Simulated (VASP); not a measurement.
# Al2Si (I4/mmm) in VASP: single point with PBE

Aim: the single point of Al2Si with PBE.

Program: VASP 6.6.1. These are calculated values, not measurements. Logs are shortened: lines on timing, memory, paths and dates and some standing lists are left out, and cuts for length are marked.

## (1) The cell of the first run

It takes space group I4/mmm (No. 139, tetragonal). Conventional cell: a = 3.393 Å, b = 3.393 Å, c = 8.347 Å, α = 90.00°, β = 90.00°, γ = 90.00°. Within 3.6 Å of Al (site symmetry 4mm) lie 9 Al at 2.73 to 3.39 Å and 5 Si at 2.76 to 2.81 Å. Within 3.6 Å of Si (site symmetry 4/mmm) lie 10 Al at 2.76 to 2.81 Å and 4 Si at 3.39 Å.

## (2) Single point, PBE

INCAR

```
ALGO = Normal
EDIFF = 1E-6
ENCUT = 500
GGA = PE
GGA_COMPAT = False
ISIF = 2
ISMEAR = 0
LASPH = True
LCHARG = False
LREAL = False
LWAVE = False
NBANDS = 12
NELM = 120
PREC = Accurate
SIGMA = 0.1
```

KPOINTS

```
k-points
0
Gamma
  6 6 6
```

POSCAR

```
Al2Si
1.0
   -1.6966984322      1.6966984322      4.1735673644
    1.6966984322     -1.6966984322      4.1735673644
    1.6966984322      1.6966984322     -4.1735673644
Al Si
2 1
Direct
    0.6635407049      0.6635407049      0.0000000000
    0.3364592951      0.3364592951      0.0000000000
    0.0000000000      0.0000000000      0.0000000000
```

Potentials or basis: VASP PAW PBE potentials, release 64 (Al, Si).

The run is started by

```bash
cat potpaw_PBE.64/Al/POTCAR potpaw_PBE.64/Si/POTCAR > POTCAR
mpirun -np 1 vasp_std > vasp.out
```

OUTCAR:

```text
EDIFF = 1E-6
   ENCUT = 500
   GGA = PE
   ISIF = 2
   ISMEAR = 0
   LASPH = True
   LREAL = False
   NELM = 120
   PREC = Accurate

 ion  position               nearest neighbor table
   1  0.664  0.664  0.000-   2 2.73   3 2.76   3 2.76   3 2.76   3 2.76   2 2.80   2 2.80   2 2.80
                             2 2.80   3 2.81
   2  0.336  0.336  0.000-   1 2.73   3 2.76   3 2.76   3 2.76   3 2.76   1 2.80   1 2.80   1 2.80
                             1 2.80   3 2.81
   3  0.000  0.000  0.000-   1 2.76   2 2.76   1 2.76   2 2.76   1 2.76   2 2.76   2 2.76   1 2.76
                             1 2.81   2 2.81

  LATTYP: Found a body centered tetragonal cell.
 ALAT       =     3.3933968644
 C/A-ratio  =     2.4598168332

  Lattice vectors:

 A1 = (  -1.6966984322,   1.6966984322,   4.1735673644)
 A2 = (   1.6966984322,  -1.6966984322,   4.1735673644)
 A3 = (   1.6966984322,   1.6966984322,  -4.1735673644)

Analysis of symmetry for initial positions (statically):
=====================================================================
 Subroutine PRICEL returns:
 Original cell was already a primitive cell.

 Routine SETGRP: Setting up the symmetry group for a
 body centered tetragonal supercell.

 Subroutine GETGRP returns: Found 16 space group operations
 (whereof 16 operations were pure point group operations)
 out of a pool of 16 trial point group operations.

The static configuration has the point symmetry D_4h.

Analysis of symmetry for dynamics (positions and initial velocities):
=====================================================================
 Subroutine PRICEL returns:
 Original cell was already a primitive cell.

 Routine SETGRP: Setting up the symmetry group for a
 body centered tetragonal supercell.

 Subroutine GETGRP returns: Found 16 space group operations
 (whereof 16 operations were pure point group operations)
 out of a pool of 16 trial point group operations.

The dynamic configuration has the point symmetry D_4h.

 Subroutine INISYM returns: Found 16 space group operations
 (whereof 16 operations are pure point group operations),
 and found     1 'primitive' translations

----------------------------------------------------------------------------------------

                                     Primitive cell

  volume of cell :      48.0592

  direct lattice vectors                    reciprocal lattice vectors
    -1.696698432  1.696698432  4.173567364     0.000000000  0.294689964  0.119801589
     1.696698432 -1.696698432  4.173567364     0.294689964  0.000000000  0.119801589
     1.696698432  1.696698432 -4.173567364     0.294689964  0.294689964  0.000000000

  length of vectors
     4.814170301  4.814170301  4.814170301     0.318110980  0.318110980  0.416754544

  position of ions in fractional coordinates (direct lattice)
     0.663540705  0.663540705  0.000000000
     0.336459295  0.336459295  0.000000000
     0.000000000  0.000000000  0.000000000

  ion indices of the primitive-cell ions
   primitive index   ion index
                 1           1
                 2           2
                 3           3

----------------------------------------------------------------------------------------

 KPOINTS: k-points

Automatic generation of k-mesh.
 Grid dimensions read from file:
 generate k-points for:    6    6    6

 Generating k-lattice:

  Cartesian coordinates                     Fractional coordinates (reciprocal lattice)
     0.000000000  0.049114994  0.019966931     0.166666667 -0.000000000  0.000000000
     0.049114994  0.000000000  0.019966931    -0.000000000  0.166666667  0.000000000
     0.049114994  0.049114994  0.000000000     0.000000000  0.000000000  0.166666667

  Length of vectors
     0.053018497  0.053018497  0.069459091

  Shift w.r.t. Gamma in fractional coordinates (k-lattice)
     0.000000000  0.000000000  0.000000000

 Subroutine IBZKPT returns following result:
 ===========================================

 Found     30 irreducible k-points:

 Following reciprocal coordinates:
            Coordinates               Weight
  0.000000  0.000000  0.000000      1.000000
  0.166667 -0.000000  0.000000      8.000000
  0.333333 -0.000000  0.000000      8.000000
  0.500000 -0.000000  0.000000      4.000000
  0.166667  0.166667  0.000000      8.000000
  0.333333  0.166667  0.000000     16.000000
[... 16 lines left out ...]
 -0.333333 -0.333333  0.166667      8.000000
 -0.166667 -0.333333  0.166667      8.000000
 [... further k-points ...]
   k-points           NKPTS =     30   k-points in BZ     NKDIM =     30   number of bands    NBANDS=     12
   number of dos      NEDOS =    301   number of ions     NIONS =      3
   total plane-waves  NPLWV =  46656
   dimension x,y,z NGX =    36 NGY =   36 NGZ =   36
   dimension x,y,z NGXF=    72 NGYF=   72 NGZF=   72
   ions per type =               2   1
   NGX,Y,Z   is equivalent  to a cutoff of  12.43, 12.43, 12.43 a.u.
   NGXF,Y,Z  is equivalent  to a cutoff of  24.86, 24.86, 24.86 a.u.
 SYSTEM =  unknown system
   PREC   = accura    normal or accurate (medium, high low for compatibility)
   ISTART =      0    job   : 0-new  1-cont  2-samecut
   ICHARG =      2    charge: 1-file 2-atom 10-const
   ISPIN  =      1    spin polarized calculation?
   LNONCOLLINEAR =      F non collinear calculations
   LSORBIT =      F    spin-orbit coupling
   LASPH  =      T    aspherical Exc in radial PAW
   ENCUT  =  500.0 eV  36.75 Ry    6.06 a.u.   8.78  8.78  8.78*2*pi/ulx,y,z
   NELM   =    120;   NELMIN=  2; NELMDL= -5     # of ELM steps
   EDIFF  = 0.1E-05   stopping-criterion for ELM
   LREAL  =      F    real-space projection
   EDIFFG = 0.1E-04   stopping-criterion for IOM
   NSW    =      0    number of steps for IOM
   IBRION =     -1    ionic relax: 0-MD 1-quasi-New 2-CG
   NFREE  =      0    steps in history (QN), initial steepest desc. (CG)
   ISIF   =      2    stress and relaxation
   ISYM   =      2    0-nonsym 1-usesym 2-fastsym
   POTIM  = 0.5000    time-step for ionic-motion
   TEBEG  =    0.0;   TEEND  =   0.0 temperature during run
   PSTRESS=    0.0 pullay stress
   NELECT =      10.0000    total number of electrons
   NUPDOWN=      -1.0000    fix difference up-down
   EMIN   =  10.00;   EMAX   =-10.00  energy-range for DOS
   EFERMI =   0.00;   METHOD = LEGACY
   ISMEAR =     0;   SIGMA  =   0.10  broadening in eV -4-tet -1-fermi 0-gaus
   EFERMI_NEDOS =   21; number of points for ismear=-14 and -15
   IALGO  =     38    algorithm
   IMIX   =      4    mixing-type and parameters
     AMIX     =   0.40;   BMIX     =  1.00
     AMIX_MAG =   1.60;   BMIX_MAG =  1.00
  volume/ion in A,a.u.               =      16.02       108.11
  Fermi-wavevector in a.u.,A,eV,Ry     =   0.970099  1.833221 12.804327  0.941091
  Thomas-Fermi vector in A             =   2.100206
   LORBIT       =      0    0 simple, 1 ext, 2 COOP (PROOUT), +10 PAW based schemes
   GGA     = PE    functional components
   LHFCALC =     F    Hartree Fock is set to
   AEXX    =    0.0000 exact exchange contribution
   IVDW    =     0    specifies the selected vdW correction
   LEPSILON=     F    determine dielectric tensor
   LRPA    =     F    only Hartree local field effects (RPA)
 non-spin polarized calculation
 Gauss-broadening in eV      SIGMA  =   0.10
  energy-cutoff  :      500.00
  volume of cell :       48.06
 maximum number of plane-waves:      1236
   NGX = 17   NGY = 17   NGZ = 17

 number of electron      10.0000000 magnetization

 Free energy of the ion-electron system (eV)
  ---------------------------------------------------
  ext. energy  EPLUGINS =         0.00000000
  ---------------------------------------------------
  free energy    TOTEN  =       -12.44087620 eV

  energy without entropy =      -12.43265360  energy(sigma->0) =      -12.43676490

 E-fermi :   8.3940     XC(G=0): -10.4530

 val. band max:        8.3938420729   @ k =  -0.1667   0.1667   0.0000
 cond. band min:       8.4255284431   @ k =  -0.1667  -0.1667   0.1667
 fundamental gap:      0.0316863703
 Fermi energy:         8.3939653408

 k-point     1 :       0.0000    0.0000    0.0000
  band No.  band energies     occupation
      1      -3.7509      2.00000
      2       4.5157      2.00000
      3       4.6202      2.00000
      4       8.8982      0.00000
      5       8.8982      0.00000
      6      10.4900      0.00000
      7      10.5847      0.00000
      8      10.5847      0.00000
      9      12.2939      0.00000
     10      12.7270      0.00000
     11      12.7423      0.00000
     12      18.5932      0.00000

 k-point     2 :       0.1667   -0.0000    0.0000
  band No.  band energies     occupation
      1      -3.3484      2.00000
      2       3.6173      2.00000
      3       5.9810      2.00000
      4       6.2704      2.00000
      5       8.2410      1.96952
      6       9.0378      0.00000
      7      11.1631      0.00000
      8      11.3753      0.00000
      9      13.3294      0.00000
     10      14.5575      0.00000
     11      15.9227      0.00000
     12      16.3261      0.00000

 k-point     3 :       0.3333   -0.0000    0.0000
  band No.  band energies     occupation
      1      -2.1612      2.00000
      2       2.6029      2.00000
      3       3.6026      2.00000
      4       5.7388      2.00000
      5       8.8786      0.00000
      6       9.5970      0.00000
      7      12.0844      0.00000
      8      12.5581      0.00000
      9      13.5229      0.00000
     10      14.8748      0.00000
     11      15.1900      0.00000
     12      16.1160      0.00000
[... 286 lines left out ...]
 k-point    23 :      -0.3333   -0.3333    0.1667
  band No.  band energies     occupation
      1      -2.2141      2.00000
      2       0.8606      2.00000
      3       5.2484      2.00000
      4       5.6744      2.00000
      5      10.2764      0.00000
      6      11.0664      0.00000
      7      11.8093      0.00000
      8      13.2291      0.00000
      9      14.1406      0.00000
     10      14.2093      0.00000
     11      15.3552      0.00000
     12      16.3353      0.00000

 k-point    24 :      -0.1667   -0.3333    0.1667
  band No.  band energies     occupation
      1      -2.9150      2.00000
      2       1.4357      2.00000
      3       5.3681      2.00000
      4       8.4327      0.58406
      5       8.9215      0.00000
      6       9.8134      0.00000
      7      10.9077      0.00000
      8      12.5894      0.00000
      9      13.6453      0.00000
     10      15.0345      0.00000
     11      16.3202      0.00000
     12      16.9727      0.00000

 [... further k-points ...]

------------------------ aborting loop because EDIFF is reached ----------------------------------------

  FORCE on cell =-STRESS in cart. coord.  units (eV):
  Direction    XX          YY          ZZ          XY          YZ          ZX
  --------------------------------------------------------------------------------------
  -------------------------------------------------------------------------------------
  Total       -0.0114263     -0.0114263      0.0379967      0.0000000      0.0000000      0.0000000
  in kB       -0.3809248     -0.3809248      1.2667180      0.0000000      0.0000000      0.0000000
  external PRESSURE =       0.1682895 kB  Pullay stress =       0.0000000 kB

 VOLUME and BASIS-vectors are now :
 -----------------------------------------------------------------------------
  energy-cutoff  :      500.00
  volume of cell :       48.06
      direct lattice vectors                 reciprocal lattice vectors
    -1.696698432  1.696698432  4.173567364     0.000000000  0.294689964  0.119801589
     1.696698432 -1.696698432  4.173567364     0.294689964  0.000000000  0.119801589
     1.696698432  1.696698432 -4.173567364     0.294689964  0.294689964  0.000000000

 POSITION                                       TOTAL-FORCE (eV/Angst)
 -----------------------------------------------------------------------------------
      0.00000      0.00000      5.53866        -0.000000     -0.000000      0.005005
      0.00000      0.00000      2.80847         0.000000      0.000000     -0.005005
      0.00000      0.00000      0.00000        -0.000000     -0.000000     -0.000000
 -----------------------------------------------------------------------------------
    total drift:                               -0.000000     -0.000000      0.000000

  FREE ENERGIE OF THE ION-ELECTRON SYSTEM (eV)
  ---------------------------------------------------
  free  energy   TOTEN  =       -12.4408761959 eV

  energy  without entropy=      -12.4326535984  energy(sigma->0) =      -12.43676490
```

It took 25 s on 1 thread of Intel Xeon 8481C, shared host; peak memory 0.19 GiB.

Results:

```yaml
Free_energy: -12.4409 eV
Pressure: 0.0 GPa
Largest_force: 0.005 eV/Å
Band_gap_on_the_k_mesh: zero (bands 5 and 6 overlap by 6.93 eV)
```

Forces on the atoms (eV/Å):
```
Al   0.000  0.000  0.005
Al   0.000  0.000 -0.005
Si   0.000  0.000  0.000
```

Stress tensor (GPa, compression positive):
```
-0.04  0.00  0.00
 0.00 -0.04  0.00
 0.00  0.00  0.13
```

The gap in the log of VASP goes by the Fermi energy; the results here count the filled bands.